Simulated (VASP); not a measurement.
# HfO2 (Fm-3m) in VASP: notebook, part 2 of 2

VASP 6.6.1. Earlier steps stand in the parts before.

## Step 3: Vibrations by perturbation theory, LDA

This run uses another cell than the first one, of 10.21 Å³/atom, 1.031 times its volume.

The input, INCAR:

```
SYSTEM = HfO2
  PREC = Accurate
  ENCUT = 520
  EDIFF = 1E-8
  ISMEAR = 0
  SIGMA = 0.01
  LREAL = .FALSE.
  LASPH = .TRUE.
  NELM = 60
  ALGO = Normal
  ISIF = 2
  LWAVE = .FALSE.
  LCHARG = .FALSE.
  NBANDS = 18
  IBRION = 8
  NSW = 1
  LEPSILON = .TRUE.
```

The input, KPOINTS:

```
regular mesh
0
G
  8 8 8
  0 0 0
```

The input, POSCAR:

```
HfO2
1.0
    0.0000000000      2.4836045420      2.4836045420
    2.4836045420      0.0000000000      2.4836045420
    2.4836045420      2.4836045420      0.0000000000
Hf O
1 2
Direct
    0.0000000000      0.0000000000      0.0000000000
    0.2500000000      0.2500000000      0.2500000000
    0.7500000000      0.7500000000      0.7500000000
```

Potentials or basis: VASP PAW LDA potentials, release 64 (Hf_pv, O).

Command:

```bash
cat potpaw_LDA.64/Hf_pv/POTCAR potpaw_LDA.64/O/POTCAR > POTCAR
mpirun -np 1 vasp_std > vasp.out
```

OUTCAR:

```text
SYSTEM = HfO2
   PREC = Accurate
   ENCUT = 520
   EDIFF = 1E-8
   ISMEAR = 0
   LREAL = .FALSE.
   LASPH = .TRUE.
   NELM = 60
   ISIF = 2
   IBRION = 8
   NSW = 1
   LEPSILON = .TRUE.

 ion  position               nearest neighbor table
   1  0.000  0.000  0.000-   3 2.15   3 2.15   3 2.15   2 2.15   3 2.15   2 2.15   2 2.15   2 2.15

   2  0.250  0.250  0.250-   1 2.15   1 2.15   1 2.15   1 2.15
   3  0.750  0.750  0.750-   1 2.15   1 2.15   1 2.15   1 2.15

  LATTYP: Found a face centered cubic cell.
 ALAT       =     4.9672090840

  Lattice vectors:

 A1 = (   0.0000000000,   2.4836045420,   2.4836045420)
 A2 = (   2.4836045420,   0.0000000000,   2.4836045420)
 A3 = (   2.4836045420,   2.4836045420,   0.0000000000)

Analysis of symmetry for initial positions (statically):
=====================================================================
 Subroutine PRICEL returns:
 Original cell was already a primitive cell.

 Routine SETGRP: Setting up the symmetry group for a
 face centered cubic supercell.

 Subroutine GETGRP returns: Found 48 space group operations
 (whereof 48 operations were pure point group operations)
 out of a pool of 48 trial point group operations.

The static configuration has the point symmetry O_h .

Analysis of symmetry for dynamics (positions and initial velocities):
=====================================================================
 Subroutine PRICEL returns:
 Original cell was already a primitive cell.

 Routine SETGRP: Setting up the symmetry group for a
[... 779 lines left out ...]
    2     0.00000     5.55866     0.00000
    3     0.00000     0.00000     5.55866
 ion    2
    1    -2.77933     0.00000     0.00000
    2     0.00000    -2.77933     0.00000
    3     0.00000     0.00000    -2.77933
 ion    3
    1    -2.77933     0.00000     0.00000
    2     0.00000    -2.77933     0.00000
    3     0.00000     0.00000    -2.77933

 INTERNAL STRAIN TENSOR FOR ION    3 for displacements in x,y,z  (eV/Angst):
          X           Y           Z          XY          YZ          ZX
  --------------------------------------------------------------------------------
  x    -0.00000    -0.00000    -0.00000     0.00000     9.42317     0.00000
  y     0.00000     0.00000     0.00000     0.00000     0.00000     9.42317
  z    -0.00000    -0.00000     0.00000     9.42317     0.00000     0.00000

 SECOND DERIVATIVES (NOT SYMMETRIZED)
 ------------------------------------
               1X          1Y          1Z          2X          2Y          2Z          3X          3Y          3Z
  1X    -7.235708    0.000000    0.000000    3.617854    0.000000    0.000000    3.617854    0.000000    0.000000
  1Y     0.000000   -7.235708    0.000000    0.000000    3.617854    0.000000    0.000000    3.617854    0.000000
  1Z     0.000000    0.000000   -7.235708    0.000000    0.000000    3.617854    0.000000    0.000000    3.617854
  2X     3.628047    0.000000   -0.000000  -12.915242    0.000000    0.000000    9.287195    0.000000    0.000000
  2Y     0.000000    3.628047    0.000000    0.000000  -12.915242    0.000000    0.000000    9.287195    0.000000
  2Z    -0.000000    0.000000    3.628047    0.000000    0.000000  -12.915242    0.000000    0.000000    9.287195
  3X     3.628047    0.000000   -0.000000    9.287195    0.000000    0.000000  -12.915242    0.000000    0.000000
  3Y     0.000000    3.628047    0.000000    0.000000    9.287195    0.000000    0.000000  -12.915242    0.000000
  3Z    -0.000000    0.000000    3.628047    0.000000    0.000000    9.287195    0.000000    0.000000  -12.915242

 Eigenvectors and eigenvalues of the dynamical matrix
 ----------------------------------------------------

   1 f  =   18.415820 THz   115.710009 2PiTHz  614.285629 cm-1    76.161677 meV
             X         Y         Z           dx          dy          dz
      0.000000  0.000000  0.000000     0.000000   -0.000000    0.000000
      1.241802  1.241802  1.241802     0.062382   -0.704350    0.000000
      3.725407  3.725407  3.725407    -0.062382    0.704350    0.000000
[... 43 lines left out ...]
   9 f/i=    0.004078 THz     0.025625 2PiTHz    0.136041 cm-1     0.016867 meV
             X         Y         Z           dx          dy          dz
      0.000000  0.000000  0.000000     0.020897    0.001145   -0.920814
      1.241802  1.241802  1.241802     0.006248    0.000342   -0.275305
      3.725407  3.725407  3.725407     0.006248    0.000342   -0.275305

--------------------------------------------------------------------------------------------------------

 MACROSCOPIC STATIC DIELECTRIC TENSOR IONIC CONTRIBUTION
 ------------------------------------------------------
          25.196459    -0.000000    -0.000000
          -0.000000    25.196459    -0.000000
          -0.000000     0.000000    25.196459
 ------------------------------------------------------

 ELASTIC MODULI CONTR FROM IONIC RELAXATION (kBar)
 Direction    XX          YY          ZZ          XY          YZ          ZX
 --------------------------------------------------------------------------------
 XX          -0.0000     -0.0000     -0.0000      0.0000      0.0000     -0.0000
 YY          -0.0000     -0.0000     -0.0000      0.0000      0.0000     -0.0000
 ZZ          -0.0000     -0.0000     -0.0000     -0.0000      0.0000     -0.0000
 XY           0.0000      0.0000     -0.0000   -418.2699     -0.0000      0.0000
 YZ           0.0000      0.0000      0.0000     -0.0000   -418.2699      0.0000
 ZX          -0.0000     -0.0000     -0.0000      0.0000      0.0000   -418.2699
 --------------------------------------------------------------------------------

 PIEZOELECTRIC TENSOR IONIC CONTR  for field in x, y, z        (C/m^2)
          XX          YY          ZZ          XY          YZ          ZX
  --------------------------------------------------------------------------------
  x    -0.00000    -0.00000    -0.00000     0.00000     0.00000    -0.00000
  y    -0.00000    -0.00000    -0.00000     0.00000    -0.00000    -0.00000
  z    -0.00000    -0.00000     0.00000     0.00000     0.00000     0.00000
```

It took 3.9 min on 1 thread of Intel Xeon Platinum 8488C (Sapphire Rapids), shared host; peak memory 0.31 GiB.

Results:

| Property | Result |
| --- | --- |
| Electronic dielectric tensor (diagonal) | 5.33 |
| Born charges (mean of the diagonal) | Hf +5.56; O -2.78 e |
| Highest phonon frequency at Γ, LO-TO splitting left out | 614 cm⁻¹ |

Phonon frequencies in cm⁻¹ (negative: imaginary):
```
              q point                    frequencies
(0.000, 0.000, 0.000)  0 0 0 270 270 270 614 614 614
```

Electronic dielectric tensor:
```
5.33 0.00 0.00
0.00 5.33 0.00
0.00 0.00 5.33
```

Born effective charge tensors (e):
atom 1, Hf
```
5.56 0.00 0.00
0.00 5.56 0.00
0.00 0.00 5.56
```
atom 2, O
```
-2.78  0.00  0.00
 0.00 -2.78  0.00
 0.00  0.00 -2.78
```
atom 3, O
```
-2.78  0.00  0.00
 0.00 -2.78  0.00
 0.00  0.00 -2.78
```

Caveat: the cell wasn't relaxed at this level first, which shifts response properties; spin-orbit coupling is left out, which moves the levels of the heavy elements.

## Step 4: Elastic constants, LDA

This run uses another cell than the first one, of 10.25 Å³/atom, 1.034 times its volume.

The input, INCAR:

```
PREC = Accurate
ENCUT = 600
EDIFF = 1E-8
ISMEAR = 0
SIGMA = 0.01
LREAL = F
LASPH = T
NELM = 100
ALGO = Normal
ISIF = 3
LWAVE = F
LCHARG = F
GGA = CA
NBANDS = 18
IBRION = 6
NFREE = 2
POTIM = 0.015
NSW = 1
```

The input, KPOINTS:

```
Automatic mesh
0
Gamma
  8 8 8
```

The input, POSCAR:

```
HfO2
1.0
    0.0000000000      2.4863104125      2.4863104125
    2.4863104125      0.0000000000      2.4863104125
    2.4863104125      2.4863104125      0.0000000000
Hf O
1 2
Direct
    0.0000000000      0.0000000000      0.0000000000
    0.2500000000      0.2500000000      0.2500000000
    0.7500000000      0.7500000000      0.7500000000
```

Potentials or basis: VASP PAW LDA potentials, release 64 (Hf_pv, O).

Command:

```bash
cat potpaw_LDA.64/Hf_pv/POTCAR potpaw_LDA.64/O/POTCAR > POTCAR
mpirun -np 1 vasp_std > vasp.out
```

OUTCAR:

```text
PREC = Accurate
   ENCUT = 600
   EDIFF = 1E-8
   ISMEAR = 0
   LREAL = F
   LASPH = T
   NELM = 100
   ISIF = 3
   GGA = CA
   IBRION = 6
   NFREE = 2
   POTIM = 0.015
   NSW = 1

 ion  position               nearest neighbor table
   1  0.000  0.000  0.000-   3 2.15   3 2.15   3 2.15   2 2.15   3 2.15   2 2.15   2 2.15   2 2.15

   2  0.250  0.250  0.250-   1 2.15   1 2.15   1 2.15   1 2.15
[... 965 lines left out ...]
      3.729466  3.729466  3.729466    -0.026969   -0.706592    0.000000
[... 43 lines left out ...]
   9 f/i=    0.000741 THz     0.004654 2PiTHz    0.024706 cm-1     0.003063 meV
             X         Y         Z           dx          dy          dz
      0.000000  0.000000  0.000000    -0.130951    0.132490    0.901779
      1.243155  1.243155  1.243155    -0.039217    0.039678    0.270063
      3.729466  3.729466  3.729466    -0.039217    0.039678    0.270063

--------------------------------------------------------------------------------------------------------

 ELASTIC MODULI CONTR FROM IONIC RELAXATION (kBar)
 Direction    XX          YY          ZZ          XY          YZ          ZX
 --------------------------------------------------------------------------------
 XX          -0.0000      0.0000     -0.0000      0.0000      0.0000      0.0000
 YY           0.0000     -0.0000     -0.0000      0.0000     -0.0000     -0.0000
 ZZ          -0.0000     -0.0000     -0.0000     -0.0000     -0.0000      0.0000
 XY           0.0000      0.0000     -0.0000   -404.6273     -0.0000     -0.0000
 YZ           0.0000     -0.0000     -0.0000     -0.0000   -404.6273      0.0000
 ZX           0.0000     -0.0000      0.0000     -0.0000      0.0000   -404.6273
 --------------------------------------------------------------------------------

 TOTAL ELASTIC MODULI (kBar)
 Direction    XX          YY          ZZ          XY          YZ          ZX
 --------------------------------------------------------------------------------
 XX        6311.4328   1245.2029   1245.2029      0.0000      0.0000      0.0000
 YY        1245.2029   6311.4328   1245.2029      0.0000     -0.0000     -0.0000
 ZZ        1245.2029   1245.2029   6311.4328     -0.0000     -0.0000      0.0000
 XY           0.0000      0.0000     -0.0000    795.3136     -0.0000     -0.0000
 YZ           0.0000     -0.0000     -0.0000     -0.0000    795.3136      0.0000
 ZX           0.0000     -0.0000      0.0000     -0.0000      0.0000    795.3136
 --------------------------------------------------------------------------------
```

OSZICAR:

```text
N       E                     dE             d eps       ncg     rms          rms(c)
DAV:   1     0.981938523517E+02    0.98194E+02   -0.13750E+04  1044   0.136E+03
DAV:   2    -0.344374555111E+02   -0.13263E+03   -0.12872E+03  1292   0.310E+02
[... 218 lines left out ...]
DAV:   3    -0.330746634708E+02    0.75344E-03   -0.27216E-03  4098   0.445E-01    0.885E-02
DAV:   4    -0.330746733834E+02   -0.99126E-05   -0.35152E-04  3700   0.136E-01    0.566E-02
DAV:   5    -0.330746695676E+02    0.38158E-05   -0.66934E-06  4478   0.231E-02    0.174E-02
DAV:   6    -0.330746686546E+02    0.91301E-06   -0.26734E-06  3724   0.140E-02    0.429E-03
DAV:   7    -0.330746686694E+02   -0.14845E-07   -0.32823E-07  3738   0.420E-03    0.999E-04
DAV:   8    -0.330746686681E+02    0.13556E-08   -0.99443E-09  2708   0.879E-04
  17 F= -.33074669E+02 E0= -.33074669E+02  d E =-.474545E-23
```

It took 5.6 min on 1 thread of Intel Xeon 6975P-C (Granite Rapids), shared host; peak memory 0.31 GiB.

Results:

| Item | Value |
| --- | --- |
| Elastic constants C11, C12, C44 | 633, 126, 80 GPa |
| Voigt bulk modulus | 295 GPa |
| Highest phonon frequency at Γ, LO-TO splitting left out | 611 cm⁻¹ |

Phonon frequencies in cm⁻¹ (negative: imaginary):
```
              q point                    frequencies
(0.000, 0.000, 0.000)  0 0 0 265 265 265 611 611 611
```

Elastic tensor in Voigt notation (GPa, in the Cartesian axes of the cell as first typed):
```
633 126 126   0   0   0
126 633 126   0   0   0
126 126 633   0   0   0
  0   0   0  80   0   0
  0   0   0   0  80   0
  0   0   0   0   0  80
```

Clamped-ion elastic tensor (GPa):
```
633 126 126   0   0   0
126 633 126   0   0   0
126 126 633   0   0   0
  0   0   0 120   0   0
  0   0   0   0 120   0
  0   0   0   0   0 120
```

Pressure term: the cell is under a pressure of 1.4 GPa, the mean of the first three numbers on the first "in kB" line of OUTCAR. By the convention of its IBRION = 6 tables, VASP leaves the pressure out of the nine constants of the upper-left block (C11, C12, …, C33). The slopes of stress against strain, which give the moduli and decide stability, include it. So 1.4 GPa was added to those nine, and the others, such as C44, are unchanged. That makes C11 633 GPa in place of 631, and the Voigt bulk modulus 295 GPa in place of 293. The table in the OUTCAR excerpt is as VASP printed it.

Caveat: the cell is under stress, which shifts elastic constants; spin-orbit coupling is left out, which moves the levels of the heavy elements.
